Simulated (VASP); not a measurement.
Runs of VASP 6.6.1 on Mg2NCl. The structure is that of space group R-3m (No. 166), or close to it. The cells are those of the table. 

| cell | gap on the mesh (eV) | pressure (GPa) | largest force (eV/Å) |
| --- | --- | --- | --- |
| a = 6.719 Å, angles 26.3°, 4 atoms | 0.92 | (b) | 0.32 |
| a = 5.798 Å, angles 30.6°, 4 atoms | 3.59 | 32.2 | 1.41 |
| a = 6.074 Å, angles 31.7°, 4 atoms | 2.64 | (a) | 0.24 |
| a = 6.488 Å, angles 27.2°, 4 atoms | 1.65 | 13.3 | 0.10 |
| a = 5.872 Å, angles 34.2°, 4 atoms | 2.56 | -3.4 | 0.30 |
| a = 5.846 Å, angles 33.0°, 4 atoms | 3.13 | 4.3 | 0.54 |
| a = 6.531 Å, angles 29.5°, 4 atoms | 1.66 | -5.4 | 0.38 |
| a = 6.027 Å, angles 29.4°, 4 atoms | 3.23 | 24.6 | 0.97 |
| a = 5.821 Å, angles 31.8°, 4 atoms | 3.66 | 15.7 | 0.89 |
| a = 6.257 Å, angles 28.3°, 4 atoms | 2.43 | 18.4 | 0.53 |

Alike in all rows: task single point; level PBEsol; potentials or basis VASP PAW PBE potentials, release 64 (Mg, N, Cl); no spin polarisation; k mesh 9 × 9 × 9; cutoff (eV) 520; smearing gaussian 0.05 eV.

Fill in the values left out.

(a) 0.3; (b) 9.2.

Caveats: the PAW data sets were made with another functional, which shifts forces and pressure a little; the stress differs along the axes, from -14 to 21 GPa (at least some runs); the stress differs along the axes, from 28 to 34 GPa (at least some runs); the stress differs along the axes, from -2 to 4 GPa (at least some runs); the stress differs along the axes, from -6 to 23 GPa (at least some runs); the stress differs along the axes, from -9 to 8 GPa (at least some runs); the stress differs along the axes, from 0 to 12 GPa (at least some runs).

A k mesh can miss the band edges.

Timing: 10 timed runs behind this (PBEsol single point; inputs of 4 atoms) needed 97 s to 4.9 min of wall time each (median 3.3 min), on one MPI rank of various Intel Xeon processors. Launch command: `mpirun -np 1 vasp_std > vasp.out`. The hosts were shared with other jobs, which can slow a run.
